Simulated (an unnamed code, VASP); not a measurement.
# Two plane-wave programs on ZnO

File INCAR:

```
PREC = Accurate ; ENCUT = 520
EDIFF = 1E-7 ; ISMEAR = 0
SIGMA = 0.05 ; LREAL = F
LASPH = T ; NELM = 100
ALGO = Normal ; ISIF = 2
LWAVE = F ; LCHARG = F
NBANDS = 26
```

Contents of KPOINTS:

```
regular mesh
0
Gamma
  12 12 6
```

The input POSCAR:

```
ZnO
1.0
    3.1871780739      0.0000000000      0.0000000000
   -1.5935890369      2.7601771784      0.0000000000
    0.0000000000      0.0000000000      5.1531926628
Zn O
2 2
Direct
    0.3333333333      0.6666666667      0.0018514197
    0.6666666667      0.3333333333      0.5018514197
    0.3333333333      0.6666666667      0.4254632686
    0.6666666667      0.3333333333      0.9254632686
```

Input for the unnamed code:

```yaml
crystal:
  lattice:
    - [3.1871780739, 0.0, 0.0]
    - [-1.5935890369, 2.7601771784, 0.0]
    - [0.0, 0.0, 5.1531926628]
  atoms:
    - { symbol: Zn, position: [0.3333333333, 0.6666666667, 0.0018514197] }
    - { symbol: Zn, position: [0.6666666667, 0.3333333333, 0.5018514197] }
    - { symbol: O, position: [0.3333333333, 0.6666666667, 0.4254632686] }
    - { symbol: O, position: [0.6666666667, 0.3333333333, 0.9254632686] }
basis:
  ecutwfc: 520.0
kpoints:
  mp_grid: { grid: [12, 12, 6] }
hamiltonian:
  xc: lda
  pseudopotentials: { kind: paw, paw: { folder: soft_1 } }
scf:
  occupations: { method: gaussian, width: 0.05 }
output:
  forces: true
  stress: true
  eigenvalues: true
```

Alike in both runs: task single point; functional LDA; k mesh 12 × 12 × 6; occupations gaussian, width 0.05 eV; no spin polarisation.

|  | VASP | unnamed code |
| --- | --- | --- |
| version | VASP 6.6.1 | unnamed code |
| potentials or method | VASP PAW LDA potentials, release 64 (Zn, O), cutoff 520 eV | scalar-relativistic, plane waves, PAW |
| valence electrons in the cell | 36 | 36 |

```tsv
	VASP	unnamed code	unnamed code less VASP
gap on the k mesh at the Fermi level (eV)	0.86	0.85	-0.018
least direct gap on the mesh (eV)	0.86	0.85	-0.018
pressure (GPa)	4.6	3.1	-1.45
traceless stress, the component that is largest in VASP (GPa)	-10.73	-9.90	+0.832
rms of the force components (eV/Å)	0.442	0.420	-0.0215
```

LDA's correlation is that of Perdew and Zunger in VASP and of Perdew and Wang (1992) in the unnamed code. Atom by atom the forces differ by 0.021 eV/Å (rms over components).

How long it took:

- unnamed code: 22 s of wall time on 1 thread of an Arm Neoverse N1, started by `dft run input.yaml --threads 1 --pin off --max-ram 2048MiB --backend cpu --events-out ev --progress --plain --runs-dir out`.

Each run was timed once on a host shared with other jobs, which can slow it. A run may also have computed things that aren't shown. The unnamed code was a development build. These times show the scale of the cost.
